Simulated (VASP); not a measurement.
# Hf2TaN2: single point with PBE

Crystal: Hf2TaN2.

```
Hf Ta N
1.0
    -2.00433    2.00433    4.98325
     2.00433   -2.00433    4.98325
     2.00433    2.00433   -4.98325
Hf Ta N
2 1 2
Cartesian
  2.0043 0.0000 2.4916
  0.0000 2.0043 2.4916
  0.0000 0.0000 0.0000
  0.0000 0.0000 3.8131
  0.0000 0.0000 6.1534
```

The cell was generated, and may not be a known phase.

| Item | Value |
| --- | --- |
| Program | VASP 6.6.1 |
| Task | single point |
| Functional | PBE |
| Potentials or basis | VASP PAW PBE potentials, release 64 (Hf_pv, Ta_pv, N) |
| Cutoff | 600 eV |
| k mesh | 6 × 6 × 6 |
| Occupations | gaussian, width 0.1 eV |
| Spin | collinear spin |
| Starting moments | [0.0, 0.0, 1.0, 0.0, 0.0] μB |

```json
{"Pressure": "-13.5 GPa", "Largest force": "2.988 eV/Å", "Net moment": "0.00 μB per cell", "Valence electrons inside the program's atomic spheres": "Hf 8.52; Ta 8.53; N 3.48"}
```

Forces in eV/Å, atoms in the order of the input:
```
Hf   0.000  0.000  0.000
Hf   0.000  0.000  0.000
Ta   0.000  0.000  0.000
N    0.000  0.000 -2.988
N    0.000  0.000  2.988
```

Stress tensor (GPa, compression positive):
```
-14.44   0.00   0.00
  0.00 -14.44   0.00
  0.00   0.00 -11.73
```

Levels at points of the mesh, in eV from the Fermi level:
Spin up:
```tsv
k point	band 19	band 20	band 21	band 22	band 23	band 24
(0.00, 0.00, 0.00)	-1.85	-1.15	0.32	0.32	0.57	1.34
(0.50, 0.00, 0.00)	-0.84	-0.34	-0.08	0.21	1.07	1.39
(0.50, 0.50, 0.00)	-0.55	-0.52	-0.24	0.11	1.11	1.25
(0.50, 0.50, 0.50)	-1.67	-1.52	-0.28	0.15	0.94	1.01
```
Spin down:
```
           k point  band 17  band 18  band 19  band 20  band 21  band 22  band 23  band 24  band 25  band 26
(0.00, 0.00, 0.00)    -2.71    -2.71    -1.85    -1.15     0.32     0.32     0.57     1.34     1.95     2.12
(0.50, 0.00, 0.00)    -2.91    -0.87    -0.84    -0.34    -0.08     0.21     1.07     1.39     1.63     1.78
(0.50, 0.50, 0.00)    -3.17    -1.02    -0.55    -0.52    -0.24     0.11     1.11     1.25     1.55     1.66
(0.50, 0.50, 0.50)    -3.21    -2.04    -1.67    -1.52    -0.29     0.15     0.94     1.01     1.01     3.02
```

Run time: 5.9 min on 1 thread of Oxide Virtual Turin-like Processor, with other jobs on the host, peak memory 0.46 GiB.

Caveat: the cell stands under tension; spin-orbit coupling is left out, which moves the levels of the heavy elements; forces of over 1 eV/Å act on the atoms, so gaps and moduli don't describe the material at rest.
